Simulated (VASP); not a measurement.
Runs of VASP 6.6.1 on Mg2CdN2. The structure is that of space group P-3m1 (No. 164), or close to it. The cells are those of the table. 

```csv
level,potentials or basis,spin,cell,k mesh,cutoff (eV),smearing,gap on the mesh (eV),pressure (GPa),moment (μB),largest force (eV/Å)
PBEsol,"VASP PAW PBE potentials, release 64 (Mg, Cd, N)",off,"a = 3.553, b = 3.553, c = 5.984 Å, angles 90.0, 90.0, 120.0°, 5 atoms",6 × 6 × 4,600,gaussian 0.1 eV,0.33,(a),-,0.09
PBE,"VASP PAW PBE potentials, release 64 (Mg, Cd, N)",collinear,"a = 3.553, b = 3.553, c = 5.984 Å, angles 90.0, 90.0, 120.0°, 5 atoms",6 × 6 × 4,600,gaussian 0.1 eV,0.35,-0.4,0.00,0.03
PBE,"VASP PAW PBE potentials, release 64 (Mg, Cd, N)",off,"a = 3.553, b = 3.553, c = 5.984 Å, angles 90.0, 90.0, 120.0°, 5 atoms",6 × 6 × 4,600,gaussian 0.01 eV,0.35,-0.5,-,0.03
PBE,"VASP PAW PBE potentials, release 64 (Mg, Cd, N)",off,"a = 3.553, b = 3.553, c = 5.984 Å, angles 90.0, 90.0, 120.0°, 5 atoms",6 × 6 × 4,600,fermi-dirac 0.0031 eV,0.35,-0.5,-,0.03
PBE,"VASP PAW PBE potentials, release 64 (Mg, Cd, N)",off,"a = 3.553, b = 3.553, c = 5.984 Å, angles 90.0, 90.0, 120.0°, 5 atoms",6 × 6 × 4,600,gaussian 0.1 eV,0.35,-0.4,-,0.03
PBEsol+D4,"VASP PAW PBE potentials, release 64 (Mg_sv, Cd_sv_GW, N)",collinear,"a = 3.443, b = 3.443, c = 5.799 Å, angles 90.0, 90.0, 120.0°, 5 atoms",3 × 1 × 2,840,gaussian 0.1 eV,0.50,4.9,0.00,1.35
```

Alike in all rows: task single point.

Task: Estimate the missing entries.

Result: (a) -4.0.

Caveats: some runs use coarse meshes; semilocal functionals underestimate gaps, and a narrow one can read as zero; the PAW data sets were made with another functional, which shifts forces and pressure a little (at least some runs); the cell stands under tension (at least some runs).

A k mesh can miss the band edges, and the runs leave out spin-orbit coupling on Cd.

The runs don't all hold the same shells in valence.

Wall-clock times with 5 atoms in the input: PBEsol single point, 30 s; PBE single point (4 runs), 41 to 80 s each; PBEsol+D4 single point, 53 s. They ran on one MPI rank of various Intel Xeon processors. Launch command: `mpirun -np 1 vasp_std > vasp.out`. This isn't a like-for-like benchmark. The hosts were shared with other jobs.
